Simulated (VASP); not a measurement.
# MgSnN: relaxation of cell and atoms with PBE

The system is MgSnN.

```
Mg Sn N
1.0
     3.54454    0.02594   -0.04081
    -1.74980    3.09401    0.04046
    -0.11076    0.06285    9.50576
Mg Sn N
2 2 2
Direct
  0.02962 0.03761 0.24194
  0.03166 0.96491 0.73834
  0.66981 0.39915 0.01063
  0.66247 0.32005 0.48983
  0.65022 0.30263 0.23230
  0.62288 0.30899 0.78696
```

```yaml
Program: VASP 6.6.1
Task: relaxation of cell and atoms
Functional: PBE
Potentials_or_basis: VASP PAW PBE potentials, release 64 (Mg, Sn_d, N)
Cutoff: 600 eV
k_mesh: 6 × 6 × 2
Occupations: gaussian, width 0.2 eV
Spin: no spin polarisation
Dipole_correction: no
Further_INCAR_settings: ALGO = Normal; EDIFF = 1e-07; IBRION = 2; EDIFFG = -0.025; NSW = 80; ISIF = 3
```

| Item | Value |
| --- | --- |
| Relaxed volume | 18.88 Å³/atom |
| Relaxed cell | a = 3.451 Å, b = 3.449 Å, c = 10.986 Å, α = 90.25°, β = 89.50°, γ = 119.97° |
| Space group after relaxing (to 0.1 Å) | P3m1 (No. 156) |
| Energy gained by relaxing | 215.0 meV/atom |
| Ionic steps | 24 |
| Pressure after relaxing | 0.0 GPa |
| Largest force after relaxing | 0.020 eV/Å |
| Band gap on the k mesh | zero (bands 21 and 22 overlap by 3.58 eV) |

Forces on the atoms (eV/Å):
```
Mg   0.005  0.011 -0.016
Mg  -0.001 -0.002  0.012
Sn  -0.005  0.011 -0.004
Sn  -0.002 -0.015  0.002
N   -0.003  0.005 -0.007
N    0.005 -0.011  0.014
```

Stress tensor (GPa, compression positive):
```
-0.07 -0.03  0.00
-0.03 -0.02 -0.01
 0.00 -0.01  0.04
```

The path:
```csv
step,energy change (eV),largest force (eV/Å),pressure (GPa),volume (Å³)
1,0.0000,2.4014,4.00,104.66
2,-0.6325,1.3021,-3.02,111.28
3,-0.6327,1.2803,-2.92,111.10
4,-0.9143,0.8667,-0.97,107.66
5,-0.9386,1.0295,0.09,106.42
6,-1.0352,0.7366,0.88,105.65
7,-1.0383,0.7446,1.13,105.49
8,-1.1056,0.4044,0.25,107.13
9,-1.1113,0.4683,0.02,107.74
10,-1.1598,0.4133,-0.54,108.59
11,-1.1703,0.5922,-0.85,109.18
12,-1.2059,0.4532,-0.30,108.82
13,-1.2355,0.3635,0.88,108.15
14,-1.2566,0.2635,0.48,109.15
15,-1.2619,0.3036,0.19,109.97
16,-1.2732,0.2239,-0.03,110.71
17,-1.2763,0.2262,-0.18,111.36
18,-1.2835,0.1542,0.35,111.54
19,-1.2838,0.1969,0.49,111.58
20,-1.2884,0.1113,0.10,112.58
21,-1.2884,0.1113,0.10,112.57
22,-1.2897,0.0729,0.00,112.97
23,-1.2899,0.0495,-0.06,113.22
24,-1.2903,0.0199,-0.02,113.25
```

Final structure:
```
Mg Sn N
1.0
     3.45102    0.00192    0.01597
    -1.72448    2.98639   -0.00833
     0.04452    0.00008   10.98556
Mg Sn N
2 2 2
Direct
  0.00344 0.99910 0.24229
  0.00161 0.00061 0.74056
  0.65996 0.32965 0.97310
  0.66592 0.33757 0.47437
  0.66890 0.33246 0.28552
  0.66685 0.33394 0.78415
```

Levels at points of the mesh, in eV from the Fermi level:
| k point | band 18 | band 19 | band 20 | band 21 | band 22 | band 23 | band 24 | band 25 |
| --- | --- | --- | --- | --- | --- | --- | --- | --- |
| (0.00, 0.00, 0.00) | -0.78 | -0.74 | -0.74 | 0.12 | 3.55 | 4.45 | 6.91 | 6.93 |
| (0.50, 0.00, 0.00) | -2.22 | -1.33 | -1.25 | -1.08 | -0.38 | 3.37 | 3.46 | 4.00 |
| (0.00, 0.50, 0.00) | -2.21 | -1.34 | -1.25 | -1.08 | -0.37 | 3.37 | 3.46 | 3.99 |
| (0.50, 0.50, 0.00) | -2.21 | -1.34 | -1.25 | -1.08 | -0.38 | 3.37 | 3.46 | 3.98 |
| (0.00, 0.00, 0.50) | -0.77 | -0.76 | -0.75 | 1.84 | 1.85 | 5.76 | 5.78 | 7.09 |
| (0.50, 0.00, 0.50) | -1.65 | -1.48 | -1.45 | -1.30 | -1.28 | 4.15 | 4.15 | 4.20 |
| (0.00, 0.50, 0.50) | -1.65 | -1.48 | -1.44 | -1.30 | -1.29 | 4.13 | 4.15 | 4.19 |
| (0.50, 0.50, 0.50) | -1.64 | -1.48 | -1.45 | -1.30 | -1.29 | 4.12 | 4.14 | 4.19 |

It took 46 min on 1 thread of Intel Xeon 8259CL, with other jobs on the host, peak memory 0.35 GiB.

Caveat: a cell axis changed by over 15 % at a fixed basis, so the end point is rough; spin-orbit coupling is left out, which moves the levels of the heavy elements.
